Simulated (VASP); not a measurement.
# As (Pmmm) in VASP: single point with PBE

Aim: the single point of As with PBE.

All numbers are computed with VASP 6.6.1; they aren't measurements. Logs are shortened: lines on timing, memory, paths and dates and some standing lists are left out, and cuts for length are marked.

## Step 1: The cell of the first run

The structure is orthorhombic, space group Pmmm (No. 47). The conventional cell has a = 2.731 Å, b = 5.669 Å, c = 7.244 Å, α = 90.00°, β = 90.00°, γ = 90.00°. Within 3.4 Å of As (site symmetry m) lie 6 As at 2.60 to 3.07 Å. As (site symmetry mmm) has 6 As at 2.73 to 2.76 Å within 3.6 Å.

The cell was generated, and may not be a known phase.

## Step 2: Single point, PBE

INCAR

```
SYSTEM = As
PREC     = Accurate       ! precision mode
ENCUT    = 520            ! plane-wave cutoff, eV
EDIFF    = 1E-6           ! SCF threshold, eV
ISMEAR   = 0              ! smearing method
SIGMA    = 0.1            ! smearing width, eV
LREAL    = .False.        ! projectors in reciprocal space
LASPH    = .True.         ! aspherical terms in the spheres
NELM     = 80             ! most SCF steps
ALGO     = Normal         ! electronic algorithm
ISIF     = 2              ! what is computed and relaxed
LWAVE    = .False.        ! write WAVECAR
LCHARG   = .False.        ! write CHGCAR
GGA      = PE             ! functional
NBANDS   = 20             ! bands
```

KPOINTS

```
regular mesh
0
Gamma
  14 8 6
  0 0 0
```

POSCAR

```
As
1.0
    2.7312898317      0.0000000000      0.0000000000
    0.0000000000      5.6685829107      0.0000000000
    0.0000000000      0.0000000000      7.2444883147
As
5
Direct
    0.5000000000      0.7703638665      0.3163658765
    0.5000000000      0.2296361335      0.3163658765
    0.5000000000      0.7703638665      0.6836341235
    0.5000000000      0.2296361335      0.6836341235
    0.5000000000      0.5000000000      0.0000000000
```

Potentials or basis: VASP PAW PBE potentials, release 64 (As).

The run is started by

```console
$ cat potpaw_PBE.64/As/POTCAR > POTCAR
$ mpirun -np 1 vasp_std > vasp.out
```

OUTCAR:

```text
SYSTEM = As
   PREC = Accurate
   ENCUT = 520
   EDIFF = 1E-6
   ISMEAR = 0
   LREAL = .False.
   LASPH = .True.
   NELM = 80
   ISIF = 2
   GGA = PE

 ion  position               nearest neighbor table
   1  0.500  0.770  0.316-   2 2.60   3 2.66   5 2.76
   2  0.500  0.230  0.316-   1 2.60   4 2.66   5 2.76
   3  0.500  0.770  0.684-   4 2.60   1 2.66   5 2.76
   4  0.500  0.230  0.684-   3 2.60   2 2.66   5 2.76
   5  0.500  0.500  0.000-   1 2.76   2 2.76   3 2.76   4 2.76

  LATTYP: Found a simple orthorhombic cell.
 ALAT       =     2.7312898317
 B/A-ratio  =     2.0754234300
 C/A-ratio  =     2.6524055524

  Lattice vectors:

 A1 = (   2.7312898317,   0.0000000000,   0.0000000000)
 A2 = (   0.0000000000,   5.6685829107,   0.0000000000)
 A3 = (   0.0000000000,   0.0000000000,   7.2444883147)

Analysis of symmetry for initial positions (statically):
=====================================================================
 Subroutine PRICEL returns:
 Original cell was already a primitive cell.

 Routine SETGRP: Setting up the symmetry group for a
 simple orthorhombic supercell.

 Subroutine GETGRP returns: Found  8 space group operations
 (whereof  8 operations were pure point group operations)
 out of a pool of  8 trial point group operations.

The static configuration has the point symmetry D_2h.

Analysis of symmetry for dynamics (positions and initial velocities):
=====================================================================
 Subroutine PRICEL returns:
 Original cell was already a primitive cell.

 Routine SETGRP: Setting up the symmetry group for a
 simple orthorhombic supercell.

 Subroutine GETGRP returns: Found  8 space group operations
 (whereof  8 operations were pure point group operations)
 out of a pool of  8 trial point group operations.

The dynamic configuration has the point symmetry D_2h.

 Subroutine INISYM returns: Found  8 space group operations
 (whereof  8 operations are pure point group operations),
 and found     1 'primitive' translations

----------------------------------------------------------------------------------------

                                     Primitive cell

  volume of cell :     112.1631

  direct lattice vectors                    reciprocal lattice vectors
     2.731289832  0.000000000  0.000000000     0.366127384  0.000000000  0.000000000
     0.000000000  5.668582911  0.000000000     0.000000000  0.176410933  0.000000000
     0.000000000  0.000000000  7.244488315     0.000000000  0.000000000  0.138035974

  length of vectors
     2.731289832  5.668582911  7.244488315     0.366127384  0.176410933  0.138035974

  position of ions in fractional coordinates (direct lattice)
     0.500000000  0.770363866  0.316365877
     0.500000000  0.229636134  0.316365877
     0.500000000  0.770363866  0.683634123
     0.500000000  0.229636134  0.683634123
     0.500000000  0.500000000  0.000000000

  ion indices of the primitive-cell ions
   primitive index   ion index
                 1           1
                 2           2
                 3           3
                 4           4
                 5           5

----------------------------------------------------------------------------------------

 KPOINTS: regular mesh

Automatic generation of k-mesh.
 Grid dimensions read from file:
 generate k-points for:   14    8    6

 Generating k-lattice:

  Cartesian coordinates                     Fractional coordinates (reciprocal lattice)
     0.026151956  0.000000000  0.000000000     0.071428571  0.000000000  0.000000000
     0.000000000  0.022051367  0.000000000     0.000000000  0.125000000  0.000000000
     0.000000000  0.000000000  0.023005996     0.000000000  0.000000000  0.166666667

  Length of vectors
     0.026151956  0.022051367  0.023005996

  Shift w.r.t. Gamma in fractional coordinates (k-lattice)
     0.000000000  0.000000000  0.000000000

 Subroutine IBZKPT returns following result:
 ===========================================

 Found    160 irreducible k-points:

 Following reciprocal coordinates:
            Coordinates               Weight
  0.000000  0.000000  0.000000      1.000000
  0.071429  0.000000  0.000000      2.000000
  0.142857  0.000000  0.000000      2.000000
  0.214286  0.000000  0.000000      2.000000
  0.285714  0.000000  0.000000      2.000000
  0.357143  0.000000  0.000000      2.000000
[... 16 lines left out ...]
  0.428571  0.250000  0.000000      4.000000
  0.500000  0.250000  0.000000      2.000000
 [... further k-points ...]
   k-points           NKPTS =    160   k-points in BZ     NKDIM =    160   number of bands    NBANDS=     20
   number of dos      NEDOS =    301   number of ions     NIONS =      5
   total plane-waves  NPLWV =  45360
   dimension x,y,z NGX =    20 NGY =   42 NGZ =   54
   dimension x,y,z NGXF=    40 NGYF=   84 NGZF=  108
   ions per type =               5
   NGX,Y,Z   is equivalent  to a cutoff of  12.17, 12.32, 12.39 a.u.
   NGXF,Y,Z  is equivalent  to a cutoff of  24.35, 24.64, 24.78 a.u.
 SYSTEM =  As
   PREC   = accura    normal or accurate (medium, high low for compatibility)
   ISTART =      0    job   : 0-new  1-cont  2-samecut
   ICHARG =      2    charge: 1-file 2-atom 10-const
   ISPIN  =      1    spin polarized calculation?
   LNONCOLLINEAR =      F non collinear calculations
   LSORBIT =      F    spin-orbit coupling
   LASPH  =      T    aspherical Exc in radial PAW
   ENCUT  =  520.0 eV  38.22 Ry    6.18 a.u.   5.08 10.54 13.47*2*pi/ulx,y,z
   NELM   =     80;   NELMIN=  2; NELMDL= -5     # of ELM steps
   EDIFF  = 0.1E-05   stopping-criterion for ELM
   LREAL  =      F    real-space projection
   EDIFFG = 0.1E-04   stopping-criterion for IOM
   NSW    =      0    number of steps for IOM
   IBRION =     -1    ionic relax: 0-MD 1-quasi-New 2-CG
   NFREE  =      0    steps in history (QN), initial steepest desc. (CG)
   ISIF   =      2    stress and relaxation
   ISYM   =      2    0-nonsym 1-usesym 2-fastsym
   POTIM  = 0.5000    time-step for ionic-motion
   TEBEG  =    0.0;   TEEND  =   0.0 temperature during run
   PSTRESS=    0.0 pullay stress
   NELECT =      25.0000    total number of electrons
   NUPDOWN=      -1.0000    fix difference up-down
   EMIN   =  10.00;   EMAX   =-10.00  energy-range for DOS
   EFERMI =   0.00;   METHOD = LEGACY
   ISMEAR =     0;   SIGMA  =   0.10  broadening in eV -4-tet -1-fermi 0-gaus
   EFERMI_NEDOS =   21; number of points for ismear=-14 and -15
   IALGO  =     38    algorithm
   IMIX   =      4    mixing-type and parameters
     AMIX     =   0.40;   BMIX     =  1.00
     AMIX_MAG =   1.60;   BMIX_MAG =  1.00
  volume/ion in A,a.u.               =      22.43       151.38
  Fermi-wavevector in a.u.,A,eV,Ry     =   0.992594  1.875730 13.405034  0.985242
  Thomas-Fermi vector in A             =   2.124416
   LORBIT       =      0    0 simple, 1 ext, 2 COOP (PROOUT), +10 PAW based schemes
   GGA     = PE    functional components
   LHFCALC =     F    Hartree Fock is set to
   AEXX    =    0.0000 exact exchange contribution
   IVDW    =     0    specifies the selected vdW correction
   LEPSILON=     F    determine dielectric tensor
   LRPA    =     F    only Hartree local field effects (RPA)
 non-spin polarized calculation
 Gauss-broadening in eV      SIGMA  =   0.10
  energy-cutoff  :      520.00
  volume of cell :      112.16
 maximum number of plane-waves:      3056
   NGX = 11   NGY = 21   NGZ = 27

 number of electron      25.0000002 magnetization

 Free energy of the ion-electron system (eV)
  ---------------------------------------------------
  ext. energy  EPLUGINS =         0.00000000
  ---------------------------------------------------
  free energy    TOTEN  =       -22.42756551 eV

  energy without entropy =      -22.41594297  energy(sigma->0) =      -22.42175424

 E-fermi :   4.6999     XC(G=0):  -9.7088

 val. band max:        4.6880616569   @ k =   0.0714   0.0000   0.1667
 cond. band min:       4.7010177943   @ k =   0.2143   0.5000   0.1667
 fundamental gap:      0.0129561374
 Fermi energy:         4.6999185486

 k-point     1 :       0.0000    0.0000    0.0000
  band No.  band energies     occupation
      1      -9.8525      2.00000
      2      -7.9033      2.00000
      3      -7.1472      2.00000
      4      -6.8102      2.00000
      5      -4.9758      2.00000
      6      -1.2150      2.00000
[... 12 lines left out ...]
     19      11.0737      0.00000
     20      11.1357      0.00000

 k-point     2 :       0.0714    0.0000    0.0000
  band No.  band energies     occupation
      1      -9.7614      2.00000
      2      -7.8120      2.00000
      3      -7.0560      2.00000
      4      -6.7186      2.00000
      5      -4.8831      2.00000
      6      -1.1278      2.00000
[... 12 lines left out ...]
     19      10.0422      0.00000
     20      10.1839      0.00000

 k-point     3 :       0.1429    0.0000    0.0000
  band No.  band energies     occupation
      1      -9.4907      2.00000
      2      -7.5405      2.00000
      3      -6.7850      2.00000
      4      -6.4458      2.00000
      5      -4.6066      2.00000
      6      -0.8704      2.00000
[... 12 lines left out ...]
     19       8.6521      0.00000
     20       9.5868      0.00000

 k-point     4 :       0.2143    0.0000    0.0000
  band No.  band energies     occupation
      1      -9.0497      2.00000
      2      -7.0975      2.00000
      3      -6.3428      2.00000
      4      -5.9997      2.00000
      5      -4.1522      2.00000
      6      -0.4577      2.00000
[... 429 lines left out ...]
 k-point    23 :       0.4286    0.2500    0.0000
  band No.  band energies     occupation
      1      -6.9053      2.00000
      2      -5.2142      2.00000
      3      -4.9189      2.00000
      4      -3.6630      2.00000
      5      -2.8698      2.00000
      6      -1.1074      2.00000
[... 12 lines left out ...]
     19       8.8685      0.00000
     20       9.3029      0.00000

 k-point    24 :       0.5000    0.2500    0.0000
  band No.  band energies     occupation
      1      -6.6160      2.00000
      2      -4.9178      2.00000
      3      -4.6166      2.00000
      4      -3.3455      2.00000
      5      -2.5423      2.00000
      6      -1.5978      2.00000
[... 12 lines left out ...]
     19       8.6955      0.00000
     20       8.8787      0.00000

 [... further k-points ...]

------------------------ aborting loop because EDIFF is reached ----------------------------------------

  FORCE on cell =-STRESS in cart. coord.  units (eV):
  Direction    XX          YY          ZZ          XY          YZ          ZX
  --------------------------------------------------------------------------------------
  -------------------------------------------------------------------------------------
  Total        0.0970755      0.1181845      0.1015096      0.0000000      0.0000000      0.0000000
  in kB        1.3866602      1.6881890      1.4499990      0.0000000      0.0000000      0.0000000
  external PRESSURE =       1.5082827 kB  Pullay stress =       0.0000000 kB

 VOLUME and BASIS-vectors are now :
 -----------------------------------------------------------------------------
  energy-cutoff  :      520.00
  volume of cell :      112.16
      direct lattice vectors                 reciprocal lattice vectors
     2.731289832  0.000000000  0.000000000     0.366127384  0.000000000  0.000000000
     0.000000000  5.668582911  0.000000000     0.000000000  0.176410933  0.000000000
     0.000000000  0.000000000  7.244488315     0.000000000  0.000000000  0.138035974

 POSITION                                       TOTAL-FORCE (eV/Angst)
 -----------------------------------------------------------------------------------
      1.36564      4.36687      2.29191        -0.000000     -0.016703     -0.008504
      1.36564      1.30171      2.29191         0.000000      0.016703     -0.008504
      1.36564      4.36687      4.95258        -0.000000     -0.016703      0.008504
      1.36564      1.30171      4.95258        -0.000000      0.016703      0.008504
      1.36564      2.83429      0.00000        -0.000000      0.000000      0.000000
 -----------------------------------------------------------------------------------
    total drift:                                0.000000      0.000000      0.000000

  FREE ENERGIE OF THE ION-ELECTRON SYSTEM (eV)
  ---------------------------------------------------
  free  energy   TOTEN  =       -22.4275655094 eV

  energy  without entropy=      -22.4159429680  energy(sigma->0) =      -22.42175424
```

It took 3.2 min on 1 thread of Intel Xeon Platinum 8488C (Sapphire Rapids), shared host; peak memory 0.39 GiB.

Results:

```yaml
Free_energy: -22.4276 eV
Pressure: 0.2 GPa
Largest_force: 0.019 eV/Å
Band_gap_on_the_k_mesh: zero (an odd number of electrons rules out a gap without spin polarisation)
```

Forces in eV/Å, atoms in the order of the input:
```
As   0.000 -0.017 -0.009
As   0.000  0.017 -0.009
As   0.000 -0.017  0.009
As   0.000  0.017  0.009
As   0.000  0.000  0.000
```

Levels at points of the mesh, in eV from the Fermi level:
| k point | band 10 | band 11 | band 12 | band 13 | band 14 | band 15 | band 16 | band 17 |
| --- | --- | --- | --- | --- | --- | --- | --- | --- |
| (0.00, 0.00, 0.00) | -1.61 | 1.04 | 1.89 | 3.15 | 3.28 | 3.62 | 4.16 | 4.77 |
| (0.50, 0.00, 0.00) | -3.29 | -3.22 | -2.52 | -2.06 | -1.26 | 0.97 | 3.24 | 3.53 |
| (0.00, 0.50, 0.00) | -1.68 | -1.38 | 0.12 | 0.47 | 0.51 | 4.93 | 4.96 | 5.39 |
| (0.50, 0.50, 0.00) | -3.46 | -3.09 | -0.72 | -0.07 | 0.18 | 0.68 | 1.37 | 2.80 |
| (0.00, 0.00, 0.50) | -2.60 | 0.07 | 0.33 | 3.54 | 4.37 | 4.47 | 4.92 | 5.49 |
| (0.50, 0.00, 0.50) | -3.31 | -2.77 | -2.63 | -1.69 | -0.35 | 0.13 | 2.72 | 2.98 |
| (0.00, 0.50, 0.50) | -1.63 | -1.25 | -0.10 | 2.30 | 2.49 | 3.14 | 4.96 | 5.33 |
| (0.50, 0.50, 0.50) | -2.86 | -2.31 | -1.86 | -1.21 | -0.48 | 1.25 | 1.52 | 2.59 |

Caveat: an odd number of electrons without spin polarisation forces a metal; a magnetic or distorted state may lie lower.
